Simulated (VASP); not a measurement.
# SnS4 (P1) in VASP: relaxation of cell and atoms with PBE

Aim: the relaxation of cell and atoms of SnS4 with PBE.

All numbers are computed with VASP 6.6.1; they aren't measurements. Logs are shortened: lines on timing, memory, paths and dates and some standing lists are left out, and cuts for length are marked.

## (1) The cell of the first run

The typed cell holds 10 atoms: a = 5.167 Å, b = 5.285 Å, c = 11.697 Å, α = 87.99°, β = 87.59°, γ = 89.10°.

## (2) Relaxation of cell and atoms, PBE

Contents of INCAR:

```
PREC     = Accurate       # precision mode
ENCUT    = 600            # plane-wave cutoff, eV
EDIFF    = 1E-6           # SCF threshold, eV
ISMEAR   = 0              # smearing method
SIGMA    = 0.02           # smearing width, eV
LREAL    = F              # projectors in reciprocal space
LASPH    = T              # aspherical terms in the spheres
NELM     = 60             # most SCF steps
ALGO     = Normal         # electronic algorithm
ISIF     = 3              # what is computed and relaxed
LWAVE    = F              # write WAVECAR
LCHARG   = F              # write CHGCAR
GGA      = PE             # functional
IBRION   = 2              # ionic algorithm
NSW      = 100            # ionic steps
EDIFFG   = -0.01          # ionic threshold
KPAR     = 4
```

Contents of KPOINTS:

```
regular mesh
0
Gamma
  6 6 4
```

Contents of POSCAR:

```
SnS4
1.0
    5.1668844205      0.0000000000      0.0000000000
    0.0826268264      5.2841725199      0.0000000000
    0.4919667771      0.4034225564     11.6796854124
Sn S
2 8
Direct
    0.6630278869      0.2321053690      0.3051091941
    0.3609397266      0.2344692862      0.8092955448
    0.3949463923      0.0757466357      0.0209053827
    0.5758841927      0.0731105565      0.5155257276
    0.0556791890      0.6308163520      0.9186001329
    0.9419759283      0.6189112943      0.4177094672
    0.4202021473      0.7006497510      0.9833353831
    0.5633529729      0.6967507247      0.4810505499
    0.9909904259      0.8606400785      0.2731400431
    0.0330011384      0.8767999519      0.7753285743
```

Potentials or basis: VASP PAW PBE potentials, release 64 (Sn_d, S).

Command:

```bash
> cat potpaw_PBE.64/Sn_d/POTCAR potpaw_PBE.64/S/POTCAR > POTCAR
> mpirun -np 4 vasp_std > vasp.out
```

OUTCAR:

```text
PREC = Accurate
   ENCUT = 600
   EDIFF = 1E-6
   ISMEAR = 0
   LREAL = F
   LASPH = T
   NELM = 60
   ISIF = 3
   GGA = PE
   IBRION = 2
   NSW = 100
   EDIFFG = -0.01

 ion  position               nearest neighbor table
   1  0.663  0.232  0.305-   4 2.60   9 2.60   6 2.90
   2  0.361  0.234  0.809-   3 2.60  10 2.61   5 2.90
   3  0.395  0.076  0.021-   7 2.05   2 2.60
   4  0.576  0.073  0.516-   8 2.05   1 2.60
   5  0.056  0.631  0.919-  10 2.09   7 2.10   2 2.90
   6  0.942  0.619  0.418-   9 2.09   8 2.10   1 2.90
   7  0.420  0.701  0.983-   3 2.05   5 2.10
   8  0.563  0.697  0.481-   4 2.05   6 2.10
   9  0.991  0.861  0.273-   6 2.09   1 2.60
  10  0.033  0.877  0.775-   5 2.09   2 2.61

  LATTYP: Found a triclinic cell.
 ALAT       =     5.1668844205
 B/A-ratio  =     1.4192208150
 C/A-ratio  =     2.2638402659
 COS(alpha) =     0.0043082227
 COS(beta)  =     0.0420592233
 COS(gamma) =     0.6933441045

  Lattice vectors:

 A1 = (  -5.1668844205,   0.0000000000,   0.0000000000)
 A2 = (  -5.0842575941,   5.2841725199,   0.0000000000)
 A3 = (  -0.4919667771,  -0.4034225564, -11.6796854124)

Analysis of symmetry for initial positions (statically):
=====================================================================
 Subroutine PRICEL returns:
 Original cell was already a primitive cell.

 Routine SETGRP: Setting up the symmetry group for a
 triclinic supercell.

 Subroutine GETGRP returns: Found  1 space group operations
 (whereof  1 operations were pure point group operations)
 out of a pool of  2 trial point group operations.

The static configuration has the point symmetry C_1 .

Analysis of symmetry for dynamics (positions and initial velocities):
=====================================================================
 Subroutine PRICEL returns:
 Original cell was already a primitive cell.

 Routine SETGRP: Setting up the symmetry group for a
 triclinic supercell.

 Subroutine GETGRP returns: Found  1 space group operations
 (whereof  1 operations were pure point group operations)
 out of a pool of  2 trial point group operations.

The dynamic configuration has the point symmetry C_1 .

 Subroutine INISYM returns: Found  1 space group operations
 (whereof  1 operations are pure point group operations),
 and found     1 'primitive' translations

----------------------------------------------------------------------------------------

                                     Primitive cell

  volume of cell :     318.8870

  direct lattice vectors                    reciprocal lattice vectors
     5.166884420  0.000000000  0.000000000     0.193540230 -0.003026323 -0.008047689
     0.082626826  5.284172520  0.000000000     0.000000000  0.189244389 -0.006536602
     0.491966777  0.403422556 11.679685412     0.000000000  0.000000000  0.085618744

  length of vectors
     5.166884420  5.284818484 11.697001000     0.193731114  0.189357244  0.085618744

  position of ions in fractional coordinates (direct lattice)
     0.663027887  0.232105369  0.305109194
     0.360939727  0.234469286  0.809295545
     0.394946392  0.075746636  0.020905383
     0.575884193  0.073110556  0.515525728
     0.055679189  0.630816352  0.918600133
     0.941975928  0.618911294  0.417709467
     0.420202147  0.700649751  0.983335383
     0.563352973  0.696750725  0.481050550
     0.990990426  0.860640078  0.273140043
     0.033001138  0.876799952  0.775328574

  ion indices of the primitive-cell ions
   primitive index   ion index
                 1           1
                 2           2
                 3           3
                 4           4
                 5           5
                 6           6
                 7           7
                 8           8
                 9           9
                10          10

----------------------------------------------------------------------------------------

 KPOINTS: regular mesh

Automatic generation of k-mesh.
 Grid dimensions read from file:
 generate k-points for:    6    6    4

 Generating k-lattice:

  Cartesian coordinates                     Fractional coordinates (reciprocal lattice)
     0.032256705 -0.000504387 -0.001341282     0.166666667  0.000000000  0.000000000
     0.000000000  0.031540732 -0.001089434     0.000000000  0.166666667  0.000000000
     0.000000000  0.000000000  0.021404686     0.000000000  0.000000000  0.250000000

  Length of vectors
     0.032288519  0.031559541  0.021404686

  Shift w.r.t. Gamma in fractional coordinates (k-lattice)
     0.000000000  0.000000000  0.000000000

 Subroutine IBZKPT returns following result:
 ===========================================

 Found     76 irreducible k-points:

 Following reciprocal coordinates:
            Coordinates               Weight
  0.000000  0.000000  0.000000      1.000000
  0.166667 -0.000000  0.000000      2.000000
  0.333333 -0.000000  0.000000      2.000000
  0.500000  0.000000  0.000000      1.000000
  0.000000  0.166667 -0.000000      2.000000
  0.166667  0.166667 -0.000000      2.000000
[... 16 lines left out ...]
  0.333333 -0.000000  0.250000      2.000000
  0.500000  0.000000  0.250000      2.000000
 [... further k-points ...]
   k-points           NKPTS =     76   k-points in BZ     NKDIM =     76   number of bands    NBANDS=     45
   number of dos      NEDOS =    301   number of ions     NIONS =     10
   total plane-waves  NPLWV = 169344
   dimension x,y,z NGX =    42 NGY =   42 NGZ =   96
   dimension x,y,z NGXF=    84 NGYF=   84 NGZF=  192
   ions per type =               2   8
   NGX,Y,Z   is equivalent  to a cutoff of  13.51, 13.21, 13.64 a.u.
   NGXF,Y,Z  is equivalent  to a cutoff of  27.03, 26.42, 27.29 a.u.
 SYSTEM =  unknown system
   PREC   = accura    normal or accurate (medium, high low for compatibility)
   ISTART =      0    job   : 0-new  1-cont  2-samecut
   ICHARG =      2    charge: 1-file 2-atom 10-const
   ISPIN  =      1    spin polarized calculation?
   LNONCOLLINEAR =      F non collinear calculations
   LSORBIT =      F    spin-orbit coupling
   LASPH  =      T    aspherical Exc in radial PAW
   ENCUT  =  600.0 eV  44.10 Ry    6.64 a.u.  10.32 10.56 23.36*2*pi/ulx,y,z
   NELM   =     60;   NELMIN=  2; NELMDL= -5     # of ELM steps
   EDIFF  = 0.1E-05   stopping-criterion for ELM
   LREAL  =      F    real-space projection
   EDIFFG = -.1E-01   stopping-criterion for IOM
   NSW    =    100    number of steps for IOM
   IBRION =      2    ionic relax: 0-MD 1-quasi-New 2-CG
   NFREE  =      1    steps in history (QN), initial steepest desc. (CG)
   ISIF   =      3    stress and relaxation
   ISYM   =      2    0-nonsym 1-usesym 2-fastsym
   POTIM  = 0.5000    time-step for ionic-motion
   TEBEG  =    0.0;   TEEND  =   0.0 temperature during run
   PSTRESS=    0.0 pullay stress
   NELECT =      76.0000    total number of electrons
   NUPDOWN=      -1.0000    fix difference up-down
   EMIN   =  10.00;   EMAX   =-10.00  energy-range for DOS
   EFERMI =   0.00;   METHOD = LEGACY
   ISMEAR =     0;   SIGMA  =   0.02  broadening in eV -4-tet -1-fermi 0-gaus
   EFERMI_NEDOS =   21; number of points for ismear=-14 and -15
   IALGO  =     38    algorithm
   IMIX   =      4    mixing-type and parameters
     AMIX     =   0.40;   BMIX     =  1.00
     AMIX_MAG =   1.60;   BMIX_MAG =  1.00
  volume/ion in A,a.u.               =      31.89       215.20
  Fermi-wavevector in a.u.,A,eV,Ry     =   1.015002  1.918076 14.017128  1.030230
  Thomas-Fermi vector in A             =   2.148263
   LORBIT       =      0    0 simple, 1 ext, 2 COOP (PROOUT), +10 PAW based schemes
   GGA     = PE    functional components
   LHFCALC =     F    Hartree Fock is set to
   AEXX    =    0.0000 exact exchange contribution
   IVDW    =     0    specifies the selected vdW correction
   LEPSILON=     F    determine dielectric tensor
   LRPA    =     F    only Hartree local field effects (RPA)
 conjugate gradient relaxation of ions
 non-spin polarized calculation
 Gauss-broadening in eV      SIGMA  =   0.02
  energy-cutoff  :      600.00
  volume of cell :      318.89
 maximum number of plane-waves:     10669
 NGX is ok and might be reduce to    42

--------------------------------------- Ionic step        1  -------------------------------------------

 number of electron      75.9999999 magnetization

 Free energy of the ion-electron system (eV)
  ---------------------------------------------------
  ext. energy  EPLUGINS =         0.00000000
  ---------------------------------------------------
  free energy    TOTEN  =       -40.96313313 eV

  energy without entropy =      -40.96313313  energy(sigma->0) =      -40.96313313

------------------------ aborting loop because EDIFF is reached ----------------------------------------

  FORCE on cell =-STRESS in cart. coord.  units (eV):
  Direction    XX          YY          ZZ          XY          YZ          ZX
  --------------------------------------------------------------------------------------
  -------------------------------------------------------------------------------------
  Total       -0.2036375     -0.4615553     -0.3095204     -0.0139554     -0.0023693     -0.0022738
  in kB       -1.0231314     -2.3189823     -1.5551166     -0.0701160     -0.0119038     -0.0114244
  external PRESSURE =      -1.6324101 kB  Pullay stress =       0.0000000 kB
[... 113 lines left out ...]
  FREE ENERGIE OF THE ION-ELECTRON SYSTEM (eV)
  ---------------------------------------------------
  free  energy   TOTEN  =       -40.9651058462 eV

  energy  without entropy=      -40.9651058462  energy(sigma->0) =      -40.96510585

[... ionic steps 4 to 27 ...]

--------------------------------------- Ionic step       28  -------------------------------------------

 number of electron      76.0000002 magnetization

------------------------ aborting loop because EDIFF is reached ----------------------------------------
[... 83 lines left out ...]
--------------------------------------- Ionic step       30  -------------------------------------------

 number of electron      76.0000004 magnetization

 Free energy of the ion-electron system (eV)
  ---------------------------------------------------
  ext. energy  EPLUGINS =         0.00000000
  ---------------------------------------------------
  free energy    TOTEN  =       -40.96747256 eV

  energy without entropy =      -40.96747256  energy(sigma->0) =      -40.96747256

 E-fermi :   1.7688     XC(G=0):  -7.5959

 val. band max:        1.6348866324   @ k =   0.5000  -0.3333   0.2500
 cond. band min:       3.4281018137   @ k =   0.5000   0.5000   0.2500
 fundamental gap:      1.7932151813
 Fermi energy:         1.7687548686

 k-point     1 :       0.0000    0.0000    0.0000
  band No.  band energies     occupation
      1     -19.3438      2.00000
      2     -19.3357      2.00000
      3     -19.3244      2.00000
      4     -19.3151      2.00000
      5     -19.2699      2.00000
      6     -19.2587      2.00000
[... 1141 lines left out ...]
     44       5.0434      0.00000
     45       5.1689      0.00000

 [... further k-points ...]

------------------------ aborting loop because EDIFF is reached ----------------------------------------

  FORCE on cell =-STRESS in cart. coord.  units (eV):
  Direction    XX          YY          ZZ          XY          YZ          ZX
  --------------------------------------------------------------------------------------
  -------------------------------------------------------------------------------------
  Total       -0.0437522     -0.0426356     -0.0306762      0.0001107     -0.0171701     -0.0023255
  in kB       -0.2175363     -0.2119844     -0.1525223      0.0005503     -0.0853696     -0.0115624
  external PRESSURE =      -0.1940143 kB  Pullay stress =       0.0000000 kB
[... 25 lines left out ...]
  FREE ENERGIE OF THE ION-ELECTRON SYSTEM (eV)
  ---------------------------------------------------
  free  energy   TOTEN  =       -40.9674725628 eV

  energy  without entropy=      -40.9674725628  energy(sigma->0) =      -40.96747256

 reached required accuracy - stopping structural energy minimisation
```

Run time: 42 min. Hardware: 4 MPI ranks of AMD EPYC 9R45 (Zen 5), shared host; peak memory 1.2 GiB.

Results:

```
Free energy                           : -40.9675 eV
Relaxed volume                        : 32.22 Å³/atom
Relaxed cell                          : a = 5.179 Å, b = 5.306 Å, c = 11.738 Å, α = 89.26°, β = 87.77°, γ = 88.87°
Space group after relaxing (to 0.1 Å) : P1 (No. 1)
Energy gained by relaxing             : 0.4 meV/atom
Ionic steps                           : 30
Pressure after relaxing               : 0.0 GPa
Largest force after relaxing          : 0.007 eV/Å
Band gap on the k mesh                : 1.79 eV (least direct gap 1.81 eV)
```

Forces in eV/Å, atoms in the order of the input:
```
Sn   0.005  0.001  0.004
Sn  -0.003 -0.003  0.003
S   -0.003 -0.004 -0.003
S    0.001 -0.001  0.000
S    0.003  0.001 -0.004
S   -0.005 -0.002 -0.003
S   -0.002  0.003  0.002
S    0.007  0.001 -0.001
S   -0.004  0.002  0.000
S    0.001  0.003  0.003
```

The path:
| step | energy change (eV) | largest force (eV/Å) | pressure (GPa) | volume (Å³) |
| --- | --- | --- | --- | --- |
| 1 | 0.0000 | 0.1446 | -0.16 | 318.89 |
| 2 | -0.0003 | 0.1166 | 0.28 | 317.39 |
| 3 | -0.0020 | 0.0350 | 0.07 | 318.10 |
| 4 | -0.0025 | 0.0192 | 0.03 | 318.50 |
| 5 | -0.0026 | 0.0264 | 0.01 | 318.86 |
| 6 | -0.0028 | 0.0247 | 0.00 | 319.05 |
| 7 | -0.0029 | 0.0276 | -0.01 | 319.32 |
| 8 | -0.0030 | 0.0227 | 0.00 | 319.39 |
| 9 | -0.0031 | 0.0211 | 0.02 | 319.52 |
| 10 | -0.0033 | 0.0146 | 0.01 | 319.73 |
| 11 | -0.0034 | 0.0287 | -0.02 | 320.35 |
| 12 | -0.0035 | 0.0188 | 0.00 | 320.45 |
| 13 | -0.0035 | 0.0219 | 0.01 | 320.58 |
| 14 | -0.0036 | 0.0175 | 0.01 | 320.73 |
| 15 | -0.0037 | 0.0153 | -0.01 | 321.13 |
| 16 | -0.0037 | 0.0107 | 0.00 | 321.19 |
| 17 | -0.0038 | 0.0191 | 0.00 | 321.32 |
| 18 | -0.0038 | 0.0177 | 0.00 | 321.39 |
| 19 | -0.0039 | 0.0138 | -0.01 | 321.58 |
| 20 | -0.0040 | 0.0234 | -0.03 | 321.96 |
| 21 | -0.0040 | 0.0178 | -0.02 | 321.81 |
| 22 | -0.0041 | 0.0172 | 0.01 | 321.74 |
| 23 | -0.0041 | 0.0201 | 0.02 | 321.71 |
| 24 | -0.0041 | 0.0125 | 0.01 | 321.79 |
| 25 | -0.0041 | 0.0178 | 0.00 | 321.86 |
| 26 | -0.0042 | 0.0134 | 0.00 | 321.88 |
| 27 | -0.0043 | 0.0172 | 0.01 | 321.94 |
| 28 | -0.0043 | 0.0103 | 0.01 | 322.03 |
| 29 | -0.0043 | 0.0121 | 0.00 | 322.12 |
| 30 | -0.0043 | 0.0071 | -0.02 | 322.24 |

Final structure:
```yaml
crystal:
  lattice:
    - [5.17899, 0.01048, -0.00850]
    - [0.09355, 5.30501, -0.05972]
    - [0.47472, 0.27503, 11.72521]
  atoms:
    - { symbol: Sn, position: [0.66345, 0.22722, 0.30614] }
    - { symbol: Sn, position: [0.35950, 0.22897, 0.81009] }
    - { symbol: S, position: [0.39573, 0.07824, 0.02035] }
    - { symbol: S, position: [0.57864, 0.07718, 0.51552] }
    - { symbol: S, position: [0.05566, 0.63468, 0.91839] }
    - { symbol: S, position: [0.94138, 0.62060, 0.41739] }
    - { symbol: S, position: [0.41973, 0.70468, 0.98186] }
    - { symbol: S, position: [0.56512, 0.70283, 0.47988] }
    - { symbol: S, position: [0.98956, 0.85355, 0.27406] }
    - { symbol: S, position: [0.03122, 0.87206, 0.77633] }
```

Caveat: spin-orbit coupling is left out, which moves the levels of the heavy elements.
